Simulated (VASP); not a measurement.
ZrH, 4 atoms in the cell. The structure is tetragonal, space group P4_2/mmc (No. 131). The conventional cell has a = 3.190 Å, b = 3.190 Å, c = 5.140 Å, α = 90.00°, β = 90.00°, γ = 90.00°. Within 2.7 Å of Zr (site symmetry mmm) lie 4 H at 2.05 Å. H (site symmetry -4m2) has 4 Zr at 2.05 Å and 2 H at 2.57 Å within 2.7 Å.  This cell differs from its parent crystal: strain along c alone, the other axes held: +3.0 %.

```yaml
Program: VASP 6.6.1
Task: single point
Functional: PBEsol
Potentials_or_basis: VASP PAW PBE potentials, release 64 (Zr_sv, H)
Cutoff: 520 eV
k_mesh: 16 × 16 × 10
Occupations: gaussian, width 0.1 eV
Spin: no spin polarisation
Dipole_correction: no
Further_INCAR_settings: ALGO = Normal; EDIFF = 1e-06; NBANDS = 21
```

Potentials or basis: VASP PAW PBE potentials, release 64 (Zr_sv, H).

The run is started by

```console
$ cat potpaw_PBE.64/Zr_sv/POTCAR potpaw_PBE.64/H/POTCAR > POTCAR
$ mpirun -np 1 vasp_std > vasp.out
```

Hardware: 1 thread of Intel(R) Xeon(R) Platinum 8259CL CPU @ 2.50GHz (Skylake/Cascade Lake), on a shared host.

Task: How long does it take, and how much memory?

Result: Wall time 3.2 min on 1 thread of Intel(R) Xeon(R) Platinum 8259CL CPU @ 2.50GHz (Skylake/Cascade Lake), with other jobs on the host, peak memory 0.35 GiB. Counts: scf iterations 12, k points 270.
